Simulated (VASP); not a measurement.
CuO:

```
Cu O
1.0
     2.34185   -1.71130    0.00000
     2.34185    1.71130    0.00000
    -0.85003    0.00000    5.05787
Cu O
2 2
Direct
  0.00000 0.50000 0.00000
  0.50000 0.00000 0.50000
  0.58160 0.41840 0.25000
  0.41840 0.58160 0.75000
```

Base run:

| Property | Result |
| --- | --- |
| Program | VASP 6.6.1 |
| Functional | PBE |
| Potentials or basis | VASP PAW PBE potentials, release 64 (Cu, O) |
| Cutoff | 600 eV |
| k mesh | 8 × 8 × 6 |
| Occupations | gaussian, width 0.05 eV |
| Spin | collinear spin |
| Starting moments | [1.0, 1.0, 0.0, 0.0] μB |
| Hubbard terms | Cu d U = 4.0 eV |

Its results: band gap on the k mesh 0.01 eV (least direct gap 0.09 eV); pressure 4.7 GPa; net moment 2.00 μB per cell; site moments Cu +0.66; O +0.30 μB; largest force 0.055 eV/Å.

Q: The run is repeated on the same cell with these changes: k mesh from 8 × 8 × 6 to 5 × 5 × 3. What comes out?

A: Band gap on the k mesh 0.11 eV (least direct gap 0.15 eV); pressure 4.7 GPa; net moment 2.00 μB per cell; site moments Cu +0.66; O +0.30 μB; largest force 0.055 eV/Å.

Caveats: some runs use coarse meshes; semilocal functionals underestimate gaps, and a narrow one can read as zero; the cell stands under pressure (at least some runs); the smearing spreads over this small gap (at least some runs).

A k mesh can miss the band edges.

Of two timed runs behind this (PBE+U single point; inputs of 4 atoms), the shorter took 97 s of wall time and the longer 8.7 min, on one MPI rank of virtual AMD Turin. Launch command: `mpirun -np 1 vasp_std > vasp.out`. The hosts were shared with other jobs.
